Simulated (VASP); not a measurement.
# Cu (P6_3/mmc) in VASP: relaxation of shape and atoms at fixed volume with r2SCAN

Aim: the relaxation of shape and atoms at fixed volume of Cu with r2SCAN.

All numbers are computed with VASP 6.6.1; they aren't measurements. Logs are shortened: lines on timing, memory, paths and dates and some standing lists are left out, and cuts for length are marked.

**1. The cell of the first run**

It takes space group P6_3/mmc (No. 194, hexagonal). Conventional cell: a = 2.531 Å, b = 2.531 Å, c = 4.128 Å, α = 90.00°, β = 90.00°, γ = 120.00°. Within 3.3 Å of Cu (site symmetry -6m2) lie 12 Cu at 2.53 Å.

This isn't the form of Cu at room conditions, which is fcc.

**2. Relaxation of shape and atoms at fixed volume, r2SCAN (11.45 Å³/atom)**

The input, POSCAR:

```
Cu
1.0
    2.5314682226      0.0000000000      0.0000000000
   -1.2657341113      2.1923157897      0.0000000000
    0.0000000000      0.0000000000      4.1276198660
Cu
2
Direct
    0.3333333333      0.6666666667      0.7500000000
    0.6666666667      0.3333333333      0.2500000000
```

The input, INCAR.step1:

```
PREC = Accurate
ENCUT = 600
ISMEAR = 0
SIGMA = 0.05
LREAL = F
LASPH = T
NELM = 100
GGA = PE
ALGO = Normal
EDIFF = 1E-4
LWAVE = T
LCHARG = F
```

The input, INCAR.step2:

```
PREC = Accurate
ENCUT = 600
EDIFF = 1E-6
ISMEAR = 0
SIGMA = 0.05
LREAL = F
LASPH = T
NELM = 100
ALGO = Normal
ISIF = 4
LWAVE = F
LCHARG = F
METAGGA = R2SCAN
LMIXTAU = T
IBRION = 2
NSW = 60
EDIFFG = -0.01
ISTART = 1
```

The input, KPOINTS:

```
regular mesh
0
Gamma
  18 18 10
```

Potentials or basis: VASP PAW PBE potentials, release 64 (Cu).

Started as:

```bash
> cat potpaw_PBE.64/Cu/POTCAR > POTCAR
> cp INCAR.step1 INCAR
> mpirun -np 1 vasp_std > vasp.out
> cp INCAR.step2 INCAR
> mpirun -np 1 vasp_std > vasp.out
```

OUTCAR:

```text
PREC = Accurate
   ENCUT = 600
   EDIFF = 1E-6
   ISMEAR = 0
   LREAL = F
   LASPH = T
   NELM = 100
   ISIF = 4
   METAGGA = R2SCAN
   IBRION = 2
   NSW = 60
   EDIFFG = -0.01
   ISTART = 1

 ion  position               nearest neighbor table
   1  0.333  0.667  0.750-   2 2.53   2 2.53   2 2.53   2 2.53   2 2.53   2 2.53
   2  0.667  0.333  0.250-   1 2.53   1 2.53   1 2.53   1 2.53   1 2.53   1 2.53

  LATTYP: Found a hexagonal cell.
 ALAT       =     2.5314682226
 C/A-ratio  =     1.6305240687

  Lattice vectors:

 A1 = (   2.5314682226,   0.0000000000,   0.0000000000)
 A2 = (  -1.2657341113,   2.1923157897,   0.0000000000)
 A3 = (   0.0000000000,   0.0000000000,   4.1276198660)

Analysis of symmetry for initial positions (statically):
=====================================================================
 Subroutine PRICEL returns:
 Original cell was already a primitive cell.

 Routine SETGRP: Setting up the symmetry group for a
 hexagonal supercell.

 Subroutine GETGRP returns: Found 24 space group operations
 (whereof 12 operations were pure point group operations)
 out of a pool of 24 trial point group operations.

The static configuration has the point symmetry D_3d.
 The point group associated with its full space group is D_6h.

Analysis of symmetry for dynamics (positions and initial velocities):
=====================================================================
 Subroutine PRICEL returns:
 Original cell was already a primitive cell.

 Routine SETGRP: Setting up the symmetry group for a
 hexagonal supercell.

 Subroutine GETGRP returns: Found 24 space group operations
 (whereof 12 operations were pure point group operations)
 out of a pool of 24 trial point group operations.

The dynamic configuration has the point symmetry D_3d.
 The point group associated with its full space group is D_6h.

 Subroutine INISYM returns: Found 24 space group operations
 (whereof 12 operations are pure point group operations),
 and found     1 'primitive' translations

----------------------------------------------------------------------------------------

                                     Primitive cell

  volume of cell :      22.9074

  direct lattice vectors                    reciprocal lattice vectors
     2.531468223  0.000000000  0.000000000     0.395027673  0.228069333  0.000000000
    -1.265734111  2.192315790  0.000000000     0.000000000  0.456138666  0.000000000
     0.000000000  0.000000000  4.127619866     0.000000000  0.000000000  0.242270372

  length of vectors
     2.531468223  2.531468223  4.127619866     0.456138666  0.456138666  0.242270372

  position of ions in fractional coordinates (direct lattice)
     0.333333333  0.666666667  0.750000000
     0.666666667  0.333333333  0.250000000

  ion indices of the primitive-cell ions
   primitive index   ion index
                 1           1
                 2           2

----------------------------------------------------------------------------------------

 KPOINTS: regular mesh

Automatic generation of k-mesh.
 Grid dimensions read from file:
 generate k-points for:   18   18   10

 Generating k-lattice:

  Cartesian coordinates                     Fractional coordinates (reciprocal lattice)
     0.021945982  0.012670519  0.000000000     0.055555556  0.000000000  0.000000000
     0.000000000  0.025341037  0.000000000     0.000000000  0.055555556  0.000000000
     0.000000000  0.000000000  0.024227037     0.000000000  0.000000000  0.100000000

  Length of vectors
     0.025341037  0.025341037  0.024227037

  Shift w.r.t. Gamma in fractional coordinates (k-lattice)
     0.000000000  0.000000000  0.000000000

 Subroutine IBZKPT returns following result:
 ===========================================

 Found    222 irreducible k-points:

 Following reciprocal coordinates:
            Coordinates               Weight
  0.000000  0.000000  0.000000      1.000000
  0.055556  0.000000  0.000000      6.000000
  0.111111  0.000000  0.000000      6.000000
  0.166667  0.000000  0.000000      6.000000
  0.222222  0.000000  0.000000      6.000000
  0.277778  0.000000  0.000000      6.000000
[... 16 lines left out ...]
  0.333333  0.111111  0.000000     12.000000
  0.388889  0.111111  0.000000     12.000000
 [... further k-points ...]
   k-points           NKPTS =    222   k-points in BZ     NKDIM =    222   number of bands    NBANDS=     15
   number of dos      NEDOS =    301   number of ions     NIONS =      2
   total plane-waves  NPLWV =  14400
   dimension x,y,z NGX =    20 NGY =   20 NGZ =   36
   dimension x,y,z NGXF=    40 NGYF=   40 NGZF=   72
   ions per type =               2
   NGX,Y,Z   is equivalent  to a cutoff of  13.13, 13.13, 14.50 a.u.
   NGXF,Y,Z  is equivalent  to a cutoff of  26.27, 26.27, 29.00 a.u.
 SYSTEM =  unknown system
   PREC   = accura    normal or accurate (medium, high low for compatibility)
   ISTART =      1    job   : 0-new  1-cont  2-samecut
   ICHARG =      0    charge: 1-file 2-atom 10-const
   ISPIN  =      1    spin polarized calculation?
   LNONCOLLINEAR =      F non collinear calculations
   LSORBIT =      F    spin-orbit coupling
   LASPH  =      T    aspherical Exc in radial PAW
   ENCUT  =  600.0 eV  44.10 Ry    6.64 a.u.   5.06  5.06  8.24*2*pi/ulx,y,z
   NELM   =    100;   NELMIN=  2; NELMDL=  0     # of ELM steps
   EDIFF  = 0.1E-05   stopping-criterion for ELM
   LREAL  =      F    real-space projection
   EDIFFG = -.1E-01   stopping-criterion for IOM
   NSW    =     60    number of steps for IOM
   IBRION =      2    ionic relax: 0-MD 1-quasi-New 2-CG
   NFREE  =      1    steps in history (QN), initial steepest desc. (CG)
   ISIF   =      4    stress and relaxation
   ISYM   =      2    0-nonsym 1-usesym 2-fastsym
   POTIM  = 0.5000    time-step for ionic-motion
   TEBEG  =    0.0;   TEEND  =   0.0 temperature during run
   PSTRESS=    0.0 pullay stress
   NELECT =      22.0000    total number of electrons
   NUPDOWN=      -1.0000    fix difference up-down
   EMIN   =  10.00;   EMAX   =-10.00  energy-range for DOS
   EFERMI =   0.00;   METHOD = LEGACY
   ISMEAR =     0;   SIGMA  =   0.05  broadening in eV -4-tet -1-fermi 0-gaus
   EFERMI_NEDOS =   21; number of points for ismear=-14 and -15
   IALGO  =     38    algorithm
   IMIX   =      4    mixing-type and parameters
     AMIX     =   0.40;   BMIX     =  1.00
     AMIX_MAG =   1.60;   BMIX_MAG =  1.00
  volume/ion in A,a.u.               =      11.45        77.29
  Fermi-wavevector in a.u.,A,eV,Ry     =   1.615191  3.052269 35.495462  2.608843
  Thomas-Fermi vector in A             =   2.709979
   LORBIT       =      0    0 simple, 1 ext, 2 COOP (PROOUT), +10 PAW based schemes
   METAGGA = R2SCAN    functional components
   LHFCALC =     F    Hartree Fock is set to
   AEXX    =    0.0000 exact exchange contribution
   IVDW    =     0    specifies the selected vdW correction
   LEPSILON=     F    determine dielectric tensor
   LRPA    =     F    only Hartree local field effects (RPA)
 conjugate gradient relaxation of ions
 non-spin polarized calculation
 Gauss-broadening in eV      SIGMA  =   0.05
  energy-cutoff  :      600.00
  volume of cell :       22.91
 maximum number of plane-waves:       783
   NGX = 11   NGY = 11   NGZ = 17

 number of electron      21.9999995 magnetization

 Free energy of the ion-electron system (eV)
  ---------------------------------------------------
  ext. energy  EPLUGINS =         0.00000000
  ---------------------------------------------------
  free energy    TOTEN  =       -21.63107550 eV

  energy without entropy =      -21.62996224  energy(sigma->0) =      -21.63051887

 E-fermi :   7.7150     XC(G=0): -13.9510

 val. band max:        7.7140047561   @ k =   0.5000   0.0000   0.1000
 cond. band min:       7.7162011328   @ k =   0.2222   0.2222   0.5000
 fundamental gap:      0.0021963767
 Fermi energy:         7.7149733386

 k-point     1 :       0.0000    0.0000    0.0000
  band No.  band energies     occupation
      1      -2.1322      2.00000
      2       2.3662      2.00000
      3       4.5476      2.00000
      4       4.6028      2.00000
      5       4.6029      2.00000
      6       4.8258      2.00000
      7       4.8260      2.00000
      8       5.1139      2.00000
      9       5.1139      2.00000
     10       5.9088      2.00000
     11       5.9088      2.00000
     12       6.6586      2.00000
     13      11.9343      0.00000
     14      30.1645      0.00000
     15      30.9970      0.00000

 k-point     2 :       0.0556    0.0000    0.0000
  band No.  band energies     occupation
      1      -2.0261      2.00000
      2       2.4268      2.00000
      3       4.4715      2.00000
      4       4.6415      2.00000
      5       4.6685      2.00000
      6       4.8066      2.00000
      7       4.8601      2.00000
      8       5.0717      2.00000
      9       5.0903      2.00000
     10       5.5267      2.00000
     11       5.9184      2.00000
     12       7.1664      2.00000
     13      11.9622      0.00000
     14      28.4710      0.00000
     15      29.8000      0.00000

 k-point     3 :       0.1111    0.0000    0.0000
  band No.  band energies     occupation
      1      -1.7108      2.00000
      2       2.5968      2.00000
      3       4.3495      2.00000
      4       4.7201      2.00000
      5       4.7543      2.00000
      6       4.8012      2.00000
      7       4.8178      2.00000
      8       4.9596      2.00000
      9       5.0258      2.00000
     10       5.1753      2.00000
     11       5.9424      2.00000
     12       8.0231      0.00000
     13      12.0514      0.00000
     14      25.6185      0.00000
     15      28.1757      0.00000
[... 343 lines left out ...]
 k-point    23 :       0.3333    0.1111    0.0000
  band No.  band energies     occupation
      1       2.2012      2.00000
      2       3.1639      2.00000
      3       3.2777      2.00000
      4       4.0353      2.00000
      5       4.4571      2.00000
      6       4.7069      2.00000
      7       4.7857      2.00000
      8       5.6904      2.00000
      9       5.9385      2.00000
     10       6.0062      2.00000
     11       6.6968      2.00000
     12      12.4608      0.00000
     13      14.3152      0.00000
     14      15.4422      0.00000
     15      19.4784      0.00000

 k-point    24 :       0.3889    0.1111    0.0000
  band No.  band energies     occupation
      1       2.6585      2.00000
      2       3.0689      2.00000
      3       3.1933      2.00000
      4       4.2034      2.00000
      5       4.4486      2.00000
      6       4.6213      2.00000
      7       4.8684      2.00000
      8       5.8925      2.00000
      9       6.0088      2.00000
     10       6.0215      2.00000
     11       7.4906      2.00000
     12      10.7924      0.00000
     13      15.6605      0.00000
     14      16.2679      0.00000
     15      19.0103      0.00000

 [... further k-points ...]
[... 5 lines left out ...]
  --------------------------------------------------------------------------------------
  -------------------------------------------------------------------------------------
  Total        0.0958565      0.0958565      0.0905164      0.0000000     -0.0000000      0.0000000
  in kB        6.7043521      6.7043521      6.3308604      0.0000000     -0.0000000      0.0000000
  external PRESSURE =       6.5798549 kB  Pullay stress =       0.0000000 kB

 VOLUME and BASIS-vectors are now :
 -----------------------------------------------------------------------------
  energy-cutoff  :      600.00
  volume of cell :       22.91
      direct lattice vectors                 reciprocal lattice vectors
     2.531468223  0.000000000  0.000000000     0.395027673  0.228069333  0.000000000
    -1.265734111  2.192315790  0.000000000     0.000000000  0.456138666  0.000000000
     0.000000000  0.000000000  4.127619866     0.000000000  0.000000000  0.242270372

 POSITION                                       TOTAL-FORCE (eV/Angst)
 -----------------------------------------------------------------------------------
     -0.00000      1.46154      3.09571         0.000000     -0.000000      0.000000
      1.26573      0.73077      1.03190        -0.000000      0.000000     -0.000000
 -----------------------------------------------------------------------------------
    total drift:                               -0.000000      0.000000     -0.000000

  FREE ENERGIE OF THE ION-ELECTRON SYSTEM (eV)
  ---------------------------------------------------
  free  energy   TOTEN  =       -21.6310754968 eV

  energy  without entropy=      -21.6299622427  energy(sigma->0) =      -21.63051887

 reached required accuracy - stopping structural energy minimisation
```

Wall time 6.4 min (1 thread of Intel Xeon 8259CL, shared host); peak memory 0.21 GiB.

Results:

| Property | Result |
| --- | --- |
| Free energy | -21.6311 eV |
| Pressure after relaxing | 0.7 GPa |
| Band gap on the k mesh | zero (bands 11 and 12 overlap by 6.38 eV) |

Final structure:
```xyz
2
Lattice="2.5315 0.0000 0.0000 -1.2657 2.1923 0.0000 0.0000 0.0000 4.1276" Properties=species:S:1:pos:R:3 pbc="T T T"
Cu    0.0000    1.4615    3.0957
Cu    1.2657    0.7308    1.0319
```

Caveat: the PAW data sets were made with another functional, which shifts forces and pressure a little.
